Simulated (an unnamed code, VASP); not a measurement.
# Two plane-wave programs on As

```
As
1.0
    -1.97869    1.97869    6.85440
     1.97869   -1.97869    6.85440
     1.97869    1.97869   -6.85440
As
4
Direct
  0.08333 0.08333 0.00000
  0.83333 0.33333 0.50000
  0.91667 0.91667 0.00000
  0.66667 0.16667 0.50000
```

Alike in both runs: task relaxation of cell and atoms; functional PBE; k mesh 6 × 6 × 6; occupations gaussian, width 0.1 eV; no spin polarisation.

|  | VASP | unnamed code |
| --- | --- | --- |
| version | VASP 6.6.1 | unnamed code |
| potentials or method | VASP PAW PBE potentials, release 64 (As_d) | scalar-relativistic, plane waves, PAW |
| plane-wave cutoff (eV) | 510 | 420 |
| valence electrons in the cell | 60 | 60 |

```csv
,VASP,unnamed code,unnamed code less VASP
"gap on the k mesh at the Fermi level, each at its own relaxed structure (eV)",none,none,-
relaxed volume (Å³/atom),23.67,33.37,+9.697
relaxed length of the cell vector where the two differ most in proportion (Å),10.436,11.961,+1.5244
```

A gap of «none» marks a metal or a gap that the smearing closes. One of these differences is far larger than is usual between the two programs; its cause wasn't traced.

The k mesh is coarse, so the values compare programs but aren't converged.

Time and hardware:

|  | VASP | unnamed code |
| --- | --- | --- |
| wall time | not given | 140 s |
| run on | 1 core | 1 thread |
| processor | Intel Xeon 6975P-C (Granite Rapids) | Arm Neoverse V2 |
| launch command | `mpirun -np 1 vasp_std > vasp.out` | `dft run input.yaml --threads 1 --pin off --max-ram 2560MiB --backend cpu --events-out ev --progress --plain --runs-dir out` |

Each run was timed once on a shared host, so it is rough. The unnamed code's time covers its whole relaxation, of 24 steps. The unnamed code was a development build. These times show the scale of the cost.
